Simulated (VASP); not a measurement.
Mg3CdSe4:

```
CELL_PARAMETERS angstrom
5.80855 0.00000 0.00000
0.00000 5.80855 0.00000
0.00000 0.00000 5.80855
ATOMIC_POSITIONS crystal
Mg 0.00000 0.50000 0.50000
Mg 0.50000 0.00000 0.50000
Mg 0.50000 0.50000 0.00000
Cd 0.50000 0.50000 0.50000
Se 0.25540 0.25540 0.25540
Se 0.25540 0.74460 0.74460
Se 0.74460 0.74460 0.25540
Se 0.74460 0.25540 0.74460
```

The cell was generated, and may not be a known phase.

* Program: VASP 6.6.1
* Task: relaxation of cell and atoms
* Functional: PBE
* Potentials or basis: VASP PAW PBE potentials, release 64 (Mg, Cd, Se)
* Cutoff: 600 eV
* k mesh: 2 × 2 × 2
* Occupations: gaussian, width 0.15 eV
* Spin: no spin polarisation

At the start: pressure 13.2 GPa; volume 24.50 Å³/atom.

How do energy, volume and symmetry change on relaxing?

Over 6 steps the energy falls by 197.9 meV/atom and the volume is 29.24 Å³/atom (+19.4 %); space group P-43m (No. 215, to 0.1 Å) before and after.

Step by step:
| step | energy change (eV) | largest force (eV/Å) | pressure (GPa) | volume (Å³) |
| --- | --- | --- | --- | --- |
| 1 | 0.0000 | 2.5603 | 13.24 | 195.98 |
| 2 | -1.0012 | 1.1796 | -4.43 | 259.19 |
| 3 | -1.5734 | 0.1463 | 0.06 | 231.21 |
| 4 | -1.5735 | 0.1095 | 0.23 | 230.46 |
| 5 | -1.5769 | 0.0923 | 0.19 | 231.33 |
| 6 | -1.5834 | 0.0395 | 0.08 | 233.93 |

Final structure:
```
Mg Cd Se
1.0
     6.16161    0.00000    0.00000
     0.00000    6.16161    0.00000
     0.00000    0.00000    6.16161
Mg Cd Se
3 1 4
Cartesian
  0.0000 3.0808 3.0808
  3.0808 0.0000 3.0808
  3.0808 3.0808 0.0000
  3.0808 3.0808 3.0808
  1.5406 1.5406 1.5406
  1.5406 4.6210 4.6210
  4.6210 4.6210 1.5406
  4.6210 1.5406 4.6210
```

Caveat: the k points lie up to 0.51 Å⁻¹ apart in the final cell; the volume moved by over 15 % at a fixed basis, so the end points are rough; the relaxation stopped at a loose force limit of 0.08 eV/Å, so its end isn't a converged minimum.

Timing: the PBE cell relaxation behind this (8 atoms in its input) took 5.3 min (wall time) on one MPI rank of Intel Xeon (Emerald Rapids). Command: `mpirun -np 1 vasp_std > vasp.out`. The host was shared with other jobs.
